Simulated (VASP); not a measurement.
A run of VASP 6.6.1 is set up as follows.

INCAR

```
ALGO     = Normal         # electronic algorithm
EDIFF    = 1E-6           # SCF threshold, eV
ENCUT    = 400            # plane-wave cutoff, eV
GGA      = PS             # functional
GGA_COMPAT= False        
ISIF     = 2              # what is computed and relaxed
ISMEAR   = -1             # smearing method
LASPH    = True           # aspherical terms in the spheres
LCHARG   = True           # write CHGCAR
LELF     = True           # ELF
LREAL    = False          # projectors in reciprocal space
LVHAR    = True         
LWAVE    = False          # write WAVECAR
NBANDS   = 30             # bands
NELM     = 120            # most SCF steps
PREC     = Accurate       # precision mode
SIGMA    = 0.1            # smearing width, eV
```

Contents of KPOINTS:

```
Automatic mesh
0
Gamma
  5 4 4
  0 0 0.5
```

File POSCAR:

```
ScAg3
1.0
   -0.0100200000     -0.0529170000      4.0077180000
    3.1292720000     -3.2671480000      2.0385150000
    3.1730480000      3.3009050000     -2.0547050000
Ag Sc
3 1
Direct
    0.4518590000      0.8135720000      0.5365260000
    0.3050310000      0.3793800000      0.8717940000
    0.5908100000      0.2155160000      0.3547100000
    0.1013030000      0.9704460000      0.0249950000
```

Potentials or basis: VASP PAW PBE potentials, release 64 (Ag, Sc_sv).

Command:

```console
$ cat potpaw_PBE.64/Ag/POTCAR potpaw_PBE.64/Sc_sv/POTCAR > POTCAR
$ mpirun -np 1 vasp_std > vasp.out
```

Q: Predict the largest force.

A: 4.022 eV/Å.

Q: Estimate the pressure.

A: 5.5 GPa.

Q: What does it give for the band gap on the k mesh?

A: Zero (bands 22 and 23 overlap by 0.91 eV).

Stress tensor (GPa, compression positive):
```
 4.44  7.70  3.03
 7.70 14.40 -1.82
 3.03 -1.82 -2.34
```

Caveat: the k points lie up to 0.37 Å⁻¹ apart, too coarse for converged energies and pressures of a metal; the PAW data sets were made with another functional, which shifts forces and pressure a little.

Time and hardware: the PBEsol single point behind this (4 atoms in its input) took 96 s (wall time) on one MPI rank of Intel Xeon (Emerald Rapids). The host was shared with other jobs.
